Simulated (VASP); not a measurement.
# Sn2GeN2: single point with PBE

Sn2GeN2:

```
Sn Ge N
1.0
     3.55396    0.00000    0.00000
     0.00000    3.55396    0.00000
     0.00000    0.00000    6.99599
Sn Ge N
2 1 2
Direct
  0.50000 0.50000 0.29559
  0.50000 0.50000 0.70441
  0.00000 0.00000 0.00000
  0.00000 0.50000 0.50000
  0.50000 0.00000 0.50000
```

The cell was generated, and may not be a known phase.

```yaml
Program: VASP 6.6.1
Task: single point
Functional: PBE
Potentials_or_basis: VASP PAW PBE potentials, release 64 (Sn_d, Ge_d, N)
Cutoff: 600 eV
k_mesh: 3 × 3 × 2
Occupations: gaussian, width 0.15 eV
Spin: no spin polarisation
```

| Property | Result |
| --- | --- |
| Pressure | 0.4 GPa |
| Largest force | 0.057 eV/Å |
| Band gap on the k mesh | zero (bands 26 and 27 overlap by 1.15 eV) |

Forces in eV/Å, atoms in the order of the input:
```
Sn   0.000  0.000 -0.057
Sn   0.000  0.000  0.057
Ge   0.000  0.000  0.000
N    0.000  0.000  0.000
N    0.000  0.000  0.000
```

Stress tensor (GPa, compression positive):
```
0.21 0.00 0.00
0.00 0.21 0.00
0.00 0.00 0.78
```

Levels at points of the mesh, in eV from the Fermi level:
| k point | band 24 | band 25 | band 26 | band 27 | band 28 | band 29 |
| --- | --- | --- | --- | --- | --- | --- |
| (0.00, 0.00, 0.00) | -0.94 | 1.07 | 1.07 | 1.84 | 1.84 | 3.06 |
| (0.00, 0.00, 0.50) | 0.67 | 1.08 | 1.08 | 1.35 | 1.35 | 1.53 |

Run time: 42 s on 1 thread of Intel Xeon 8481C (shared host), peak memory 0.2 GiB.

Caveat: the k points lie up to 0.59 Å⁻¹ apart, too coarse for converged energies and pressures of a metal; spin-orbit coupling is left out, which moves the levels of the heavy elements.
